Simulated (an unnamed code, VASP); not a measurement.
Two plane-wave programs on Ge

The input INCAR:

```
ALGO = Normal
EDIFF = 1E-6
ENCUT = 520
GGA = PE
ISIF = 2
ISMEAR = 0
LASPH = T
LCHARG = F
LREAL = F
LWAVE = F
NBANDS = 81
NELM = 80
PREC = Accurate
SIGMA = 0.1
```

The input KPOINTS:

```
k-points
0
Gamma
  4 4 2
```

File POSCAR:

```
Ge
1.0
    2.1038150900     -5.0771447500      0.0000000000
    2.1038150900      5.0771447500      0.0000000000
    0.0000000000      0.0000000000     11.0162387100
Ge
10
Direct
    0.7500000000      0.2500000000      0.0567419500
    0.2500000000      0.7500000000      0.9432580500
    0.0554477500      0.9445522500      0.8228388200
    0.9445522500      0.0554477500      0.1771611800
    0.4445522500      0.5554477500      0.8228388200
    0.5554477500      0.4445522500      0.1771611800
    0.5509167900      0.4490832100      0.3941002800
    0.4490832100      0.5509167900      0.6058997200
    0.9490832100      0.0509167900      0.3941002800
    0.0509167900      0.9490832100      0.6058997200
```

Input for the unnamed code:

```yaml
crystal:
  lattice:
    - [2.10381509, -5.07714475, 0.0]
    - [2.10381509, 5.07714475, 0.0]
    - [0.0, 0.0, 11.01623871]
  atoms:
    - { symbol: Ge, position: [0.75, 0.25, 0.05674195] }
    - { symbol: Ge, position: [0.25, 0.75, 0.94325805] }
    - { symbol: Ge, position: [0.05544775, 0.94455225, 0.82283882] }
    - { symbol: Ge, position: [0.94455225, 0.05544775, 0.17716118] }
    - { symbol: Ge, position: [0.44455225, 0.55544775, 0.82283882] }
    - { symbol: Ge, position: [0.55544775, 0.44455225, 0.17716118] }
    - { symbol: Ge, position: [0.55091679, 0.44908321, 0.39410028] }
    - { symbol: Ge, position: [0.44908321, 0.55091679, 0.60589972] }
    - { symbol: Ge, position: [0.94908321, 0.05091679, 0.39410028] }
    - { symbol: Ge, position: [0.05091679, 0.94908321, 0.60589972] }
basis:
  ecutwfc: 420
kpoints:
  mp_grid: { grid: [4, 4, 2] }
hamiltonian:
  xc: pbe
scf:
  occupations: { method: gaussian, width: 0.1 }
  lower_state_search: "off"
output:
  forces: true
  stress: true
  eigenvalues: true
```

Alike in both runs: task single point; functional PBE; k mesh 4 × 4 × 2; occupations gaussian, width 0.1 eV; no spin polarisation.

```csv
,VASP,unnamed code
version,VASP 6.6.1,unnamed code
potentials or method,"VASP PAW PBE potentials, release 64 (Ge_d)","scalar-relativistic, plane waves, PAW"
plane-wave cutoff (eV),520,420
valence electrons in the cell,140,140
```

```tsv
	VASP	unnamed code	unnamed code less VASP
gap on the k mesh at the Fermi level (eV)	none	none	-
pressure (GPa)	13.1	13.1	+0.04
traceless stress, the component that is largest in VASP (GPa)	-5.51	-5.50	+0.011
rms of the force components (eV/Å)	0.826	0.824	-0.0015
```

Atom by atom the forces differ by 0.003 eV/Å (rms over components). A gap of «none» marks a metal or a gap that the smearing closes.

The k mesh is coarse, so the values compare programs but aren't converged.

Cost of the runs:

|  | unnamed code | VASP |
| --- | --- | --- |
| wall time | 16 s | not given |
| run on | 1 thread | 1 core |
| processor | Arm Neoverse V1 | Intel Xeon Platinum 8259CL (Skylake/Cascade Lake) |
| launch command | `dft run input.yaml --threads 1 --pin off --max-ram 2560MiB --backend cpu --events-out ev --progress --plain --runs-dir out` | `mpirun -np 1 vasp_std > vasp.out` |

Each time is that of a single run on a host shared with other jobs, which can slow it. A run may also have computed things that aren't shown. The unnamed code was a development build.
